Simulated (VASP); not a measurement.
Here is a VASP 6.6.1 calculation.

INCAR

```
ALGO = Normal
EDIFF = 1E-7
ENCUT = 520
GGA = PE
ISIF = 2
ISMEAR = 0
LASPH = T
LCHARG = F
LREAL = Auto
LWAVE = F
NBANDS = 126
NELM = 60
PREC = Accurate
SIGMA = 0.01
```

The input KPOINTS:

```
k-points
0
Gamma
  2 2 2
```

Contents of POSCAR:

```
BN
1.0
    0.0000000000      0.0000000000     -8.3431632471
    7.5365434539     -4.3512253917      0.0000000000
   -7.5365434538     -4.3512253919      0.0000000000
B N
24 24
Direct
    0.7500000000      0.0000000000      0.6666666667
    0.7500000000      0.5000000000      0.6666666667
    0.7500000000      0.1666666667      0.5000000000
    0.7500000000      0.8333333333      0.3333333333
    0.7500000000      0.6666666667      0.5000000000
    0.7500000000      0.3333333333      0.3333333333
    0.7500000000      0.0000000000      0.1666666667
    0.7500000000      0.5000000000      0.1666666667
    0.7500000000      0.1666666667      1.0000000000
    0.7500000000      0.8333333333      0.8333333333
    0.7500000000      0.6666666667      1.0000000000
    0.7500000000      0.3333333333      0.8333333333
    0.2500000000      0.1666666667      0.6666666667
    0.2500000000      0.6666666667      0.6666666667
    0.2500000000      0.3333333333      0.5000000000
    0.2500000000      1.0000000000      0.3333333333
    0.2500000000      0.8333333333      0.5000000000
    0.2500000000      0.5000000000      0.3333333333
    0.2500000000      0.1666666667      0.1666666667
    0.2500000000      0.6666666667      0.1666666667
    0.2500000000      0.3333333333      0.0000000000
    0.2500000000      1.0000000000      0.8333333333
    0.2500000000      0.8333333333      1.0000000000
    0.2500000000      0.5000000000      0.8333333333
    0.2500000000      0.0000000000      0.6666666667
    0.2500000000      0.5000000000      0.6666666667
    0.2500000000      0.1666666667      0.5000000000
    0.2500000000      0.8333333333      0.3333333333
    0.2500000000      0.6666666667      0.5000000000
    0.2500000000      0.3333333333      0.3333333333
    0.2500000000      0.0000000000      0.1666666667
    0.2500000000      0.5000000000      0.1666666667
    0.2500000000      0.1666666667      1.0000000000
    0.2500000000      0.8333333333      0.8333333333
    0.2500000000      0.6666666667      1.0000000000
    0.2500000000      0.3333333333      0.8333333333
    0.7500000000      0.1666666667      0.6666666667
    0.7500000000      0.6666666667      0.6666666667
    0.7500000000      0.3333333333      0.5000000000
    0.7500000000      1.0000000000      0.3333333333
    0.7500000000      0.8333333333      0.5000000000
    0.7500000000      0.5000000000      0.3333333333
    0.7500000000      0.1666666667      0.1666666667
    0.7500000000      0.6666666667      0.1666666667
    0.7500000000      0.3333333333      0.0000000000
    0.7500000000      1.0000000000      0.8333333333
    0.7500000000      0.8333333333      1.0000000000
    0.7500000000      0.5000000000      0.8333333333
```

Potentials or basis: VASP PAW PBE potentials, release 64 (B, N).

Run with:

```console
$ cat potpaw_PBE.64/B/POTCAR potpaw_PBE.64/N/POTCAR > POTCAR
$ mpirun -np 1 vasp_std > vasp.out
```

(1) What does it give for the band gap on the k mesh?

(2) Estimate the pressure.

Answers

(1) 4.40 eV.

(2) 0.1 GPa.

Caveat: this functional lacks dispersion, which binds layers or chains, so the pressure and a relaxed spacing across them are unreliable.

Run time: the PBE single point behind this (48 atoms in its input) took 7.8 min of wall time on one MPI rank of AMD EPYC 9R45 (Zen 5). The host was shared with other jobs, which can slow a run.
